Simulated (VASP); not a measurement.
Write the native input for VASP 6.6.1 that does the following.

```yaml
Task: electric field gradients
Functional: LDA
Potentials_or_basis: VASP PAW LDA potentials, release 64 (Mg)
Cutoff: 520 eV
k_mesh: 12 × 12 × 7
Occupations: fermi-dirac, width 0.05 eV
Spin: no spin polarisation
Dipole_correction: no
Further_INCAR_settings: ALGO = Normal; EDIFF = 1e-08; NBANDS = 9
```

The structure of Mg lies in POSCAR:

```
Mg
1.0
    3.2093000000      0.0000000000      0.0000000000
   -1.6046500000      2.7793353284      0.0000000000
    0.0000000000      0.0000000000      5.2103000000
Mg
2
Direct
    0.3333333333      0.6666666667      0.2500000000
    0.6666666667      0.3333333333      0.7500000000
```

One way to write it, as run:

INCAR

```
SYSTEM = Mg
ALGO = Normal
EDIFF = 1E-8
ENCUT = 520
GGA = CA
GGA_COMPAT = .False.
ISIF = 2
ISMEAR = -1
LASPH = .True.
LCHARG = .False.
LEFG = .True.
LREAL = .False.
LWAVE = .False.
NBANDS = 9
NELM = 120
PREC = Accurate
SIGMA = 0.05
```

KPOINTS

```
k-points
0
Gamma
  12 12 7
  0 0 0
```

Potentials or basis: VASP PAW LDA potentials, release 64 (Mg).

The run is started by

```console
$ cat potpaw_LDA.64/Mg/POTCAR > POTCAR
$ mpirun -np 1 vasp_std > vasp.out
```

It gave:

```yaml
Pressure: -2.8 GPa
Band_gap_on_the_k_mesh: zero (bands 2 and 3 overlap by 2.28 eV)
Largest_electric_field_gradient_by_atom: Mg +1.3 V/Å²
```

Caveat: without QUAD_EFG the Cq values of the log hold for a quadrupole moment of 1 mb, not for the nuclei.

Wall time 14 s on 1 thread of Intel Xeon 8481C (shared host), peak memory 0.15 GiB.
